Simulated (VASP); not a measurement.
# Zn3F (P4/mmm) in VASP: further runs

The runs below take Zn3F through relaxation of cell and atoms, single point, with PBE.

All numbers are computed with VASP 6.6.1; they aren't measurements. Logs are shortened: lines on timing, memory, paths and dates and some standing lists are left out, and cuts for length are marked.

## Step 1: The cell of the first run

The structure is tetragonal, space group P4/mmm (No. 123). The conventional cell has a = 4.079 Å, b = 4.079 Å, c = 3.663 Å, α = 90.00°, β = 90.00°, γ = 90.00°. Within 2.7 Å of Zn (site symmetry 4/mmm) lie 4 Zn at 2.04 Å. Within 2.9 Å of Zn (site symmetry mmm) lie 6 Zn at 2.04 to 2.88 Å and 4 F at 2.74 Å. Within 3.7 Å of F (site symmetry 4/mmm) lie 16 Zn at 2.74 to 3.42 Å and 2 F at 3.66 Å.

The cell was generated, and may not be a known phase.

## Step 2: Relaxation of cell and atoms, PBE

INCAR reads:

```
SYSTEM = Zn3F
PREC = Accurate
ENCUT = 600
EDIFF = 1E-6
ISMEAR = 0
SIGMA = 0.1
LREAL = .False.
LASPH = .True.
NELM = 100
ALGO = Normal
ISIF = 3
LWAVE = .False.
LCHARG = .False.
GGA = PE
IBRION = 2
NSW = 90
EDIFFG = -0.04
```

KPOINTS reads:

```
Automatic mesh
0
Gamma
  4 4 6
  0 0 0
```

POSCAR reads:

```
Zn3F
1.0
    4.0790085100      0.0000000000      0.0000000000
    0.0000000000      4.0790085100      0.0000000000
    0.0000000000      0.0000000000      3.6630135400
Zn F
3 1
Direct
    0.0000000000      0.0000000000      0.5000000000
    0.0000000000      0.5000000000      0.5000000000
    0.5000000000      0.0000000000      0.5000000000
    0.5000000000      0.5000000000      0.0000000000
```

Potentials or basis: VASP PAW PBE potentials, release 64 (Zn, F).

The run is started by

```bash
cat potpaw_PBE.64/Zn/POTCAR potpaw_PBE.64/F/POTCAR > POTCAR
mpirun -np 1 vasp_std > vasp.out
```

OUTCAR:

```text
SYSTEM = Zn3F
   PREC = Accurate
   ENCUT = 600
   EDIFF = 1E-6
   ISMEAR = 0
   LREAL = .False.
   LASPH = .True.
   NELM = 100
   ISIF = 3
   GGA = PE
   IBRION = 2
   NSW = 90
   EDIFFG = -0.04

 ion  position               nearest neighbor table
   1  0.000  0.000  0.500-   2 2.04   3 2.04   2 2.04   3 2.04
   2  0.000  0.500  0.500-   1 2.04   1 2.04   3 2.88   3 2.88   3 2.88   3 2.88
   3  0.500  0.000  0.500-   1 2.04   1 2.04   2 2.88   2 2.88   2 2.88   2 2.88
   4  0.500  0.500  0.000-

  LATTYP: Found a simple tetragonal cell.
 ALAT       =     4.0790085100
 C/A-ratio  =     0.8980156651

  Lattice vectors:

 A1 = (   4.0790085100,   0.0000000000,   0.0000000000)
 A2 = (   0.0000000000,   4.0790085100,   0.0000000000)
 A3 = (   0.0000000000,   0.0000000000,   3.6630135400)

Analysis of symmetry for initial positions (statically):
=====================================================================
 Subroutine PRICEL returns:
 Original cell was already a primitive cell.

 Routine SETGRP: Setting up the symmetry group for a
 simple tetragonal supercell.

 Subroutine GETGRP returns: Found 16 space group operations
 (whereof 16 operations were pure point group operations)
 out of a pool of 16 trial point group operations.

The static configuration has the point symmetry D_4h.

Analysis of symmetry for dynamics (positions and initial velocities):
=====================================================================
 Subroutine PRICEL returns:
 Original cell was already a primitive cell.

 Routine SETGRP: Setting up the symmetry group for a
 simple tetragonal supercell.

 Subroutine GETGRP returns: Found 16 space group operations
 (whereof 16 operations were pure point group operations)
 out of a pool of 16 trial point group operations.

The dynamic configuration has the point symmetry D_4h.

 Subroutine INISYM returns: Found 16 space group operations
 (whereof 16 operations are pure point group operations),
 and found     1 'primitive' translations

----------------------------------------------------------------------------------------

                                     Primitive cell

  volume of cell :      60.9464

  direct lattice vectors                    reciprocal lattice vectors
     4.079008510  0.000000000  0.000000000     0.245157616  0.000000000  0.000000000
     0.000000000  4.079008510  0.000000000     0.000000000  0.245157616  0.000000000
     0.000000000  0.000000000  3.663013540     0.000000000  0.000000000  0.272999264

  length of vectors
     4.079008510  4.079008510  3.663013540     0.245157616  0.245157616  0.272999264

  position of ions in fractional coordinates (direct lattice)
     0.000000000  0.000000000  0.500000000
     0.000000000  0.500000000  0.500000000
     0.500000000  0.000000000  0.500000000
     0.500000000  0.500000000  0.000000000

  ion indices of the primitive-cell ions
   primitive index   ion index
                 1           1
                 2           2
                 3           3
                 4           4

----------------------------------------------------------------------------------------

 KPOINTS: Automatic mesh

Automatic generation of k-mesh.
 Grid dimensions read from file:
 generate k-points for:    4    4    6

 Generating k-lattice:

  Cartesian coordinates                     Fractional coordinates (reciprocal lattice)
     0.061289404  0.000000000  0.000000000     0.250000000  0.000000000  0.000000000
     0.000000000  0.061289404  0.000000000     0.000000000  0.250000000  0.000000000
     0.000000000  0.000000000  0.045499877     0.000000000  0.000000000  0.166666667

  Length of vectors
     0.061289404  0.061289404  0.045499877

  Shift w.r.t. Gamma in fractional coordinates (k-lattice)
     0.000000000  0.000000000  0.000000000

 Subroutine IBZKPT returns following result:
 ===========================================

 Found     24 irreducible k-points:

 Following reciprocal coordinates:
            Coordinates               Weight
  0.000000  0.000000  0.000000      1.000000
  0.250000  0.000000  0.000000      4.000000
  0.500000  0.000000  0.000000      2.000000
  0.250000  0.250000  0.000000      4.000000
  0.500000  0.250000  0.000000      4.000000
  0.500000  0.500000  0.000000      1.000000
[... 16 lines left out ...]
  0.500000  0.250000  0.500000      4.000000
  0.500000  0.500000  0.500000      1.000000
   k-points           NKPTS =     24   k-points in BZ     NKDIM =     24   number of bands    NBANDS=     25
   number of dos      NEDOS =    301   number of ions     NIONS =      4
   total plane-waves  NPLWV =  38880
   dimension x,y,z NGX =    36 NGY =   36 NGZ =   30
   dimension x,y,z NGXF=    72 NGYF=   72 NGZF=   60
   ions per type =               3   1
   NGX,Y,Z   is equivalent  to a cutoff of  14.67, 14.67, 13.62 a.u.
   NGXF,Y,Z  is equivalent  to a cutoff of  29.34, 29.34, 27.23 a.u.
 SYSTEM =  Zn3F
   PREC   = accura    normal or accurate (medium, high low for compatibility)
   ISTART =      0    job   : 0-new  1-cont  2-samecut
   ICHARG =      2    charge: 1-file 2-atom 10-const
   ISPIN  =      1    spin polarized calculation?
   LNONCOLLINEAR =      F non collinear calculations
   LSORBIT =      F    spin-orbit coupling
   LASPH  =      T    aspherical Exc in radial PAW
   ENCUT  =  600.0 eV  44.10 Ry    6.64 a.u.   8.15  8.15  7.32*2*pi/ulx,y,z
   NELM   =    100;   NELMIN=  2; NELMDL= -5     # of ELM steps
   EDIFF  = 0.1E-05   stopping-criterion for ELM
   LREAL  =      F    real-space projection
   EDIFFG = -.4E-01   stopping-criterion for IOM
   NSW    =     90    number of steps for IOM
   IBRION =      2    ionic relax: 0-MD 1-quasi-New 2-CG
   NFREE  =      1    steps in history (QN), initial steepest desc. (CG)
   ISIF   =      3    stress and relaxation
   ISYM   =      2    0-nonsym 1-usesym 2-fastsym
   POTIM  = 0.5000    time-step for ionic-motion
   TEBEG  =    0.0;   TEEND  =   0.0 temperature during run
   PSTRESS=    0.0 pullay stress
   NELECT =      43.0000    total number of electrons
   NUPDOWN=      -1.0000    fix difference up-down
   EMIN   =  10.00;   EMAX   =-10.00  energy-range for DOS
   EFERMI =   0.00;   METHOD = LEGACY
   ISMEAR =     0;   SIGMA  =   0.10  broadening in eV -4-tet -1-fermi 0-gaus
   EFERMI_NEDOS =   21; number of points for ismear=-14 and -15
   IALGO  =     38    algorithm
   IMIX   =      4    mixing-type and parameters
     AMIX     =   0.40;   BMIX     =  1.00
     AMIX_MAG =   1.60;   BMIX_MAG =  1.00
  volume/ion in A,a.u.               =      15.24       102.82
  Fermi-wavevector in a.u.,A,eV,Ry     =   1.457410  2.754105 28.899370  2.124044
  Thomas-Fermi vector in A             =   2.574215
   LORBIT       =      0    0 simple, 1 ext, 2 COOP (PROOUT), +10 PAW based schemes
   GGA     = PE    functional components
   LHFCALC =     F    Hartree Fock is set to
   AEXX    =    0.0000 exact exchange contribution
   IVDW    =     0    specifies the selected vdW correction
   LEPSILON=     F    determine dielectric tensor
   LRPA    =     F    only Hartree local field effects (RPA)
 conjugate gradient relaxation of ions
 non-spin polarized calculation
 Gauss-broadening in eV      SIGMA  =   0.10
  energy-cutoff  :      600.00
  volume of cell :       60.95
 maximum number of plane-waves:      2067
 NGX is ok and might be reduce to    36

--------------------------------------- Ionic step        1  -------------------------------------------

 number of electron      42.9999946 magnetization

 Free energy of the ion-electron system (eV)
  ---------------------------------------------------
  ext. energy  EPLUGINS =         0.00000000
  ---------------------------------------------------
  free energy    TOTEN  =        -3.56269374 eV

  energy without entropy =       -3.55721434  energy(sigma->0) =       -3.55995404

------------------------ aborting loop because EDIFF is reached ----------------------------------------

  FORCE on cell =-STRESS in cart. coord.  units (eV):
  Direction    XX          YY          ZZ          XY          YZ          ZX
  --------------------------------------------------------------------------------------
  -------------------------------------------------------------------------------------
  Total       19.5948403     19.5948403     -0.2276456      0.0000000      0.0000000      0.0000000
  in kB      515.1154348    515.1154348     -5.9844200      0.0000000      0.0000000      0.0000000
  external PRESSURE =     341.4154832 kB  Pullay stress =       0.0000000 kB
[... 95 lines left out ...]
  FREE ENERGIE OF THE ION-ELECTRON SYSTEM (eV)
  ---------------------------------------------------
  free  energy   TOTEN  =        -6.1416158986 eV

  energy  without entropy=       -6.1396550152  energy(sigma->0) =       -6.14063546

 E-fermi :  -0.0895     XC(G=0):  -9.4794

 val. band max:       -0.0960930329   @ k =   0.5000   0.2500   0.5000
 cond. band min:       0.0319160330   @ k =   0.2500   0.2500   0.5000
 fundamental gap:      0.1280090659
 Fermi energy:        -0.0894928423

 k-point     1 :       0.0000    0.0000    0.0000
  band No.  band energies     occupation
      1     -20.7991      2.00000
      2      -8.0451      2.00000
      3      -8.0229      2.00000
      4      -7.5977      2.00000
      5      -7.3280      2.00000
      6      -7.3280      2.00000
[... 661 lines left out ...]
     24       3.0321      0.00000
     25       3.0321      0.00000

[... ionic steps 4 to 14 ...]

--------------------------------------- Ionic step       15  -------------------------------------------

 number of electron      43.0000068 magnetization

------------------------ aborting loop because EDIFF is reached ----------------------------------------

  FORCE on cell =-STRESS in cart. coord.  units (eV):
  Direction    XX          YY          ZZ          XY          YZ          ZX
  --------------------------------------------------------------------------------------
  -------------------------------------------------------------------------------------
  Total        0.6866234      0.6866234      0.0550715      0.0000000      0.0000000      0.0000000
  in kB       17.7152571     17.7152571      1.4208736      0.0000000      0.0000000      0.0000000
  external PRESSURE =      12.2837959 kB  Pullay stress =       0.0000000 kB
[... 61 lines left out ...]
  energy  without entropy=       -6.5331742994  energy(sigma->0) =       -6.53585337

--------------------------------------- Ionic step       17  -------------------------------------------

 number of electron      43.0000056 magnetization

 Free energy of the ion-electron system (eV)
  ---------------------------------------------------
  ext. energy  EPLUGINS =         0.00000000
  ---------------------------------------------------
  free energy    TOTEN  =        -6.56751629 eV

  energy without entropy =       -6.56242155  energy(sigma->0) =       -6.56496892

 E-fermi :   1.1461     XC(G=0): -10.5499

 val. band max:        0.9336769392   @ k =   0.5000   0.2500   0.3333
 cond. band min:       1.2157557994   @ k =   0.2500   0.0000   0.0000
 fundamental gap:      0.2820788601
 Fermi energy:         1.1460589690

 k-point     1 :       0.0000    0.0000    0.0000
  band No.  band energies     occupation
      1     -20.1545      2.00000
      2      -7.3294      2.00000
      3      -7.0176      2.00000
      4      -6.7375      2.00000
      5      -6.6180      2.00000
      6      -6.1231      2.00000
[... 692 lines left out ...]
  FREE ENERGIE OF THE ION-ELECTRON SYSTEM (eV)
  ---------------------------------------------------
  free  energy   TOTEN  =        -6.5675162904 eV

  energy  without entropy=       -6.5624215450  energy(sigma->0) =       -6.56496892

 reached required accuracy - stopping structural energy minimisation
```

It took 3.5 min on 1 thread of Intel Xeon 6975P-C (Granite Rapids), shared host; peak memory 0.21 GiB.

What came out:

| Quantity | Value |
| --- | --- |
| Free energy | -6.5675 eV |
| Relaxed volume | 15.70 Å³/atom |
| Relaxed cell | a = 4.841 Å, b = 4.841 Å, c = 2.680 Å, α = 90.00°, β = 90.00°, γ = 90.00° |
| Space group after relaxing (to 0.1 Å) | P4/mmm (No. 123) |
| Pressure after relaxing | 0.2 GPa |
| Band gap on the k mesh | zero (an odd number of electrons rules out a gap without spin polarisation) |

Final structure:
```
CELL_PARAMETERS angstrom
4.84101 0.00000 0.00000
0.00000 4.84101 0.00000
0.00000 0.00000 2.68008
ATOMIC_POSITIONS crystal
Zn 0.00000 0.00000 0.50000
Zn 0.00000 0.50000 0.50000
Zn 0.50000 0.00000 0.50000
F 0.50000 0.50000 0.00000
```

Caveat: the k points lie up to 0.39 Å⁻¹ apart in the final cell, too coarse for converged energies and pressures of a metal; a cell axis changed by over 15 % at a fixed basis, so the end point is rough.

## Step 3: Single point, PBE, collinear spin

INCAR reads:

```
PREC = Accurate
ENCUT = 520
EDIFF = 1E-6
ISMEAR = 0
SIGMA = 0.1
LREAL = F
LASPH = T
NELM = 150
ALGO = Normal
ISIF = 2
LWAVE = F
LCHARG = F
ISPIN = 2
MAGMOM = 0 0 0 1
LORBIT = 11
GGA = PE
NBANDS = 34
```

KPOINTS reads:

```
regular mesh
0
Gamma
  4 4 6
```

POSCAR is that of step 2.

Potentials or basis: VASP PAW PBE potentials, release 64 (Zn, F).

The run is started by

```bash
cat potpaw_PBE.64/Zn/POTCAR potpaw_PBE.64/F/POTCAR > POTCAR
mpirun -np 1 vasp_std > vasp.out
```

It took 33 s on 1 thread of Intel Xeon 6975P-C (Granite Rapids), shared host; peak memory 0.22 GiB.

Results (log left out):

* Free energy: -3.5616 eV
* Pressure: 34.2 GPa
* Net moment: 0.00 μB per cell
* Valence electrons inside the program's atomic spheres: Zn 11.39, 10.98 (each value once); F 6.01

Stress tensor (GPa, compression positive):
```
51.60  0.00  0.00
 0.00 51.60  0.00
 0.00  0.00 -0.49
```

Levels at points of the mesh, in eV from the Fermi level:
Spin up:
```csv
k point,band 18,band 19,band 20,band 21,band 22,band 23,band 24,band 25
"(0.00, 0.00, 0.00)",-3.52,-3.52,-3.29,0.97,0.97,2.60,3.71,5.87
"(0.50, 0.00, 0.00)",-4.04,-3.21,-3.02,-2.22,1.77,4.64,5.42,6.83
"(0.50, 0.50, 0.00)",-4.56,-4.56,-2.85,-0.75,-0.75,1.41,7.23,7.78
"(0.00, 0.00, 0.50)",-2.92,-2.92,-2.08,-1.44,0.88,0.88,4.34,5.73
"(0.50, 0.00, 0.50)",-4.67,-3.82,-2.91,-0.90,1.14,2.56,2.97,6.39
"(0.50, 0.50, 0.50)",-3.92,-3.56,-3.56,-1.84,-1.84,2.07,3.66,4.52
```
Spin down:
```
           k point  band 17  band 18  band 19  band 20  band 21  band 22  band 23  band 24  band 25  band 26
(0.00, 0.00, 0.00)    -5.52    -3.52    -3.52    -3.29     0.97     0.97     2.60     3.71     5.87     8.73
(0.50, 0.00, 0.00)    -5.96    -4.04    -3.22    -3.02    -2.22     1.77     4.64     5.42     6.83     6.88
(0.50, 0.50, 0.00)    -5.09    -4.56    -4.56    -2.85    -0.75    -0.75     1.41     7.23     7.78     7.78
(0.00, 0.00, 0.50)    -5.48    -2.92    -2.92    -2.08    -1.44     0.88     0.88     4.34     5.73     8.23
(0.50, 0.00, 0.50)    -5.08    -4.67    -3.82    -2.91    -0.90     1.14     2.56     2.97     6.39     6.53
(0.50, 0.50, 0.50)    -4.07    -3.92    -3.56    -3.56    -1.84    -1.84     2.07     3.66     4.52     4.52
```

Caveat: the k points lie up to 0.39 Å⁻¹ apart.

## Step 4: Single point, PBE

This run uses another cell than the first one, of 15.77 Å³/atom.

INCAR reads:

```
PREC = Accurate ; ENCUT = 520
EDIFF = 1E-6 ; ISMEAR = 0
SIGMA = 0.1 ; LREAL = False
LASPH = True ; NELM = 80
ALGO = Normal ; ISIF = 2
LWAVE = False ; LCHARG = False
GGA = PE ; NBANDS = 30
```

KPOINTS reads:

```
regular mesh
0
Gamma
  10 10 18
```

POSCAR reads:

```
Zn3F
1.0
    4.8895801977      0.0000000000      0.0000000000
    0.0000000000      4.8895801977      0.0000000000
    0.0000000000      0.0000000000      2.6378871245
Zn F
3 1
Direct
    0.0000000000      0.0000000000      0.5000000000
    0.0000000000      0.5000000000      0.5000000000
    0.5000000000      0.0000000000      0.5000000000
    0.5000000000      0.5000000000      0.0000000000
```

The run is started by

```bash
cat potpaw_PBE.64/Zn/POTCAR potpaw_PBE.64/F/POTCAR > POTCAR
mpirun -np 1 vasp_std > vasp.out
```

Wall time 1.8 min (1 thread of Intel Xeon 6975P-C (Granite Rapids), shared host); peak memory 0.4 GiB.

The run converged. Its results:

* Free energy: -6.5994 eV
* Pressure: 0.2 GPa
* Band gap on the k mesh: zero (an odd number of electrons rules out a gap without spin polarisation)

Levels at points of the mesh, in eV from the Fermi level:
```tsv
k point	band 20	band 21	band 22	band 23	band 24	band 25
(0.00, 0.00, 0.00)	-1.75	-1.29	-0.41	-0.41	1.92	7.11
(0.50, 0.00, 0.00)	-2.67	-1.27	-0.68	0.74	4.50	5.23
(0.50, 0.50, 0.00)	-1.42	-1.42	-1.26	1.70	6.64	7.84
(0.00, 0.00, 0.50)	-1.85	-1.19	2.43	2.63	2.63	3.90
(0.50, 0.00, 0.50)	-1.59	-0.24	0.78	1.26	3.30	4.58
(0.50, 0.50, 0.50)	-0.96	0.37	0.37	0.58	2.14	2.14
```

## Step 5: Overview

```tsv
task	spin	cell	k mesh	cutoff (eV)	gap on the mesh (eV)	pressure (GPa)
relaxation of cell and atoms	off	relaxed from a = 4.079, b = 4.079, c = 3.663 Å, 4 atoms	4 × 4 × 6	600	none	0.2
single point	collinear	a = 4.079, b = 4.079, c = 3.663 Å, 4 atoms	4 × 4 × 6	520	none	34.2
single point	off	a = 4.890, b = 4.890, c = 2.638 Å, 4 atoms	10 × 10 × 18	520	none	0.2
```

Alike in all rows: level PBE; potentials or basis VASP PAW PBE potentials, release 64 (Zn, F); smearing gaussian 0.1 eV.

Caveats: some runs use coarse meshes; a cell axis changed by over 15 % at a fixed basis, so the end point is rough (at least some runs).

Absolute energies hang on the potentials; compare differences alone.

The gap in the log of VASP goes by the Fermi energy; the results here count the filled bands.